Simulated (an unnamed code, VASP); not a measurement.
## Al2GaP3: VASP beside the unnamed code

The input INCAR:

```
PREC     = Accurate       # precision mode
ENCUT    = 520            # plane-wave cutoff, eV
EDIFF    = 1E-6           # SCF threshold, eV
ISMEAR   = 0              # smearing method
SIGMA    = 0.1            # smearing width, eV
LREAL    = F              # projectors in reciprocal space
LASPH    = T              # aspherical terms in the spheres
NELM     = 60             # most SCF steps
ALGO     = Normal         # electronic algorithm
ISIF     = 2              # what is computed and relaxed
LWAVE    = F              # write WAVECAR
LCHARG   = F              # write CHGCAR
GGA      = PE             # functional
NBANDS   = 46             # bands
```

KPOINTS

```
Automatic mesh
0
Gamma
  3 3 4
```

POSCAR

```
Al2GaP3
1.0
    6.4456619300      0.0000000000      0.0000000000
   -3.2228309700      5.5821069800      0.0000000000
    0.0000000000      0.0000000000      6.1082388900
Al Ga P
4 2 6
Direct
    0.0000000000      0.0000000000      0.0000690000
    0.6666666700      0.6666666700      0.5000690000
    0.3333333300      0.0000000000      0.5000690000
    0.0000000000      0.3333333300      0.5000690000
    0.3333333300      0.6666666700      0.0000690000
    0.6666666700      0.3333333300      0.0000690000
    0.3333333300      0.6666666700      0.3749310100
    0.0000000000      0.0000000000      0.3749310100
    0.6666666700      0.3333333300      0.3749310100
    0.6666666700      0.6666666700      0.8749310100
    0.3333333300      0.0000000000      0.8749310100
    0.0000000000      0.3333333300      0.8749310100
```

Input for the unnamed code:

```yaml
crystal:
  lattice:
    - [6.44566193, 0.0, 0.0]
    - [-3.22283097, 5.58210698, 0.0]
    - [0.0, 0.0, 6.10823889]
  atoms:
    - { symbol: Al, position: [0.0, 0.0, 6.9e-05] }
    - { symbol: Al, position: [0.66666667, 0.66666667, 0.500069] }
    - { symbol: Al, position: [0.33333333, 0.0, 0.500069] }
    - { symbol: Al, position: [0.0, 0.33333333, 0.500069] }
    - { symbol: Ga, position: [0.33333333, 0.66666667, 6.9e-05] }
    - { symbol: Ga, position: [0.66666667, 0.33333333, 6.9e-05] }
    - { symbol: P, position: [0.33333333, 0.66666667, 0.37493101] }
    - { symbol: P, position: [0.0, 0.0, 0.37493101] }
    - { symbol: P, position: [0.66666667, 0.33333333, 0.37493101] }
    - { symbol: P, position: [0.66666667, 0.66666667, 0.87493101] }
    - { symbol: P, position: [0.33333333, 0.0, 0.87493101] }
    - { symbol: P, position: [0.0, 0.33333333, 0.87493101] }
basis:
  ecutwfc: 420
kpoints:
  mp_grid: { grid: [3, 3, 4] }
hamiltonian:
  xc: pbe
scf:
  occupations: { method: gaussian, width: 0.1 }
  lower_state_search: "off"
output:
  forces: true
  stress: true
  eigenvalues: true
```

Alike in both runs: task single point; functional PBE; k mesh 3 × 3 × 4; occupations gaussian, width 0.1 eV; no spin polarisation.

|  | VASP | unnamed code |
| --- | --- | --- |
| version | VASP 6.6.1 | unnamed code |
| potentials or method | VASP PAW PBE potentials, release 64 (Al, Ga_d, P) | scalar-relativistic, plane waves, PAW |
| plane-wave cutoff (eV) | 520 | 420 |
| valence electrons in the cell | 68 | 68 |

The unnamed code gave:

```
gap on the k mesh at the Fermi level (eV)                     : 1.69
least direct gap on the mesh (eV)                             : 1.89
pressure (GPa)                                                : 14.0
traceless stress, the component that is largest in VASP (GPa) : 0.25
rms of the force components (eV/Å)                            : 0.030
```

What did VASP give for the same quantities?

gap on the k mesh at the Fermi level (eV): 1.69; least direct gap on the mesh (eV): 1.89; pressure (GPa): 13.9; traceless stress, the component that is largest in VASP (GPa): 0.26; rms of the force components (eV/Å): 0.030.

Atom by atom the forces differ by 0.001 eV/Å (rms over components). The functional is the same, so the differences come from potentials, cutoffs and numerics.

Cost of the runs:

- unnamed code: 21 s of wall time on 1 thread of an Intel Xeon at 2.5 GHz (Skylake/Cascade Lake), started by `dft run input.yaml --threads 1 --pin off --max-ram 2560MiB --backend cpu --events-out ev --progress --plain --runs-dir out`.

Each run was timed once on a host shared with other jobs, which can slow it. A time includes anything else that the run computed. The unnamed code was a development build. These times show the scale of the cost.
